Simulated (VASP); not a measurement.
GaAs, 2 atoms in the cell. The structure is cubic, space group F-43m (No. 216). Conventional cell: a = 5.603 Å, b = 5.603 Å, c = 5.603 Å, α = 90.00°, β = 90.00°, γ = 90.00°. Ga (site symmetry -43m) has 4 As at 2.43 Å within 3.2 Å. As (site symmetry -43m) has 4 Ga at 2.43 Å within 3.2 Å. 

* Program: VASP 6.6.1
* Task: single point
* Functional: LDA
* Potentials or basis: VASP PAW LDA potentials, release 64 (Ga_d, As)
* Cutoff: 500 eV
* k mesh: 18 × 18 × 18
* Occupations: gaussian, width 0.02 eV
* Spin: no spin polarisation
* Dipole correction: no
* Further INCAR settings: ALGO = Normal; EDIFF = 1e-06; NBANDS = 16

Potentials or basis: VASP PAW LDA potentials, release 64 (Ga_d, As).

Run with:

```bash
$ cat potpaw_LDA.64/Ga_d/POTCAR potpaw_LDA.64/As/POTCAR > POTCAR
$ mpirun -np 1 vasp_std > vasp.out
```

Hardware: 1 thread of Intel(R) Xeon(R) Processor (Emerald Rapids) (shared host).

Task: How long does it take, and how much memory?

Result: It took 3.5 min on 1 thread of Intel(R) Xeon(R) Processor (Emerald Rapids) (shared host), peak memory 0.26 GiB. Counts: scf iterations 12, k points 195.
